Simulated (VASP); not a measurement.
A run of VASP 6.6.1 is set up as follows.

File POSCAR:

```
InSb
1.0
    0.0081987825      3.2795130186      3.2795130186
    3.2795130186      0.0081987825      3.2795130186
    3.2877118012      3.2877118012      0.0000000001
In Sb
1 1
Direct
    0.0004462750      0.0004462750     -0.0004462750
    0.2495537250      0.2495537250      0.2504462750
```

Contents of INCAR.step1:

```
SYSTEM = InSb
PREC = Accurate
ENCUT = 520
EDIFF = 1E-5
ISMEAR = -1
SIGMA = 0.02
LREAL = .FALSE.
LASPH = .TRUE.
NELM = 100
ALGO = Normal
ISIF = 2
LWAVE = .TRUE.
LCHARG = .FALSE.
NBANDS = 16
GGA = PE
```

The input INCAR.step2:

```
SYSTEM = InSb
PREC = Accurate
ENCUT = 520
EDIFF = 1E-7
ISMEAR = -1
SIGMA = 0.02
LREAL = .FALSE.
LASPH = .TRUE.
NELM = 100
ALGO = Normal
ISIF = 2
LWAVE = .FALSE.
LCHARG = .FALSE.
GGA = PE
LHFCALC = .TRUE.
HFSCREEN = 0.2079
PRECFOCK = Normal
NBANDS = 16
ISTART = 1
```

The input KPOINTS:

```
regular mesh
0
G
  4 4 4
  0 0 0
```

Potentials or basis: VASP PAW PBE potentials, release 64 (In_d, Sb).

The run is started by

```console
$ cat potpaw_PBE.64/In_d/POTCAR potpaw_PBE.64/Sb/POTCAR > POTCAR
$ cp INCAR.step1 INCAR
$ mpirun -np 1 vasp_std > vasp.out
$ cp INCAR.step2 INCAR
$ mpirun -np 1 vasp_std > vasp.out
```

Task: What does it give for the largest force?

Result: 0.008 eV/Å.

Task: What does it give for the band gap on the k mesh?

Result: 0.30 eV, direct.

Task: Estimate the pressure.

Result: -0.6 GPa.

Forces on the atoms (eV/Å):
```
In   0.000  0.000 -0.008
Sb   0.000  0.000  0.008
```

Caveat: the cell differs from its parent crystal (shear xy strain +0.5%); the PAW data sets were made with another functional, which shifts forces and pressure a little; spin-orbit coupling is left out, which moves the levels of the heavy elements.

The HSE06 single point behind this (2 atoms in its input) took 21 min (wall time) on one MPI rank of Intel Xeon Platinum 8559C (Emerald Rapids). The host was shared with other jobs, which can slow a run.
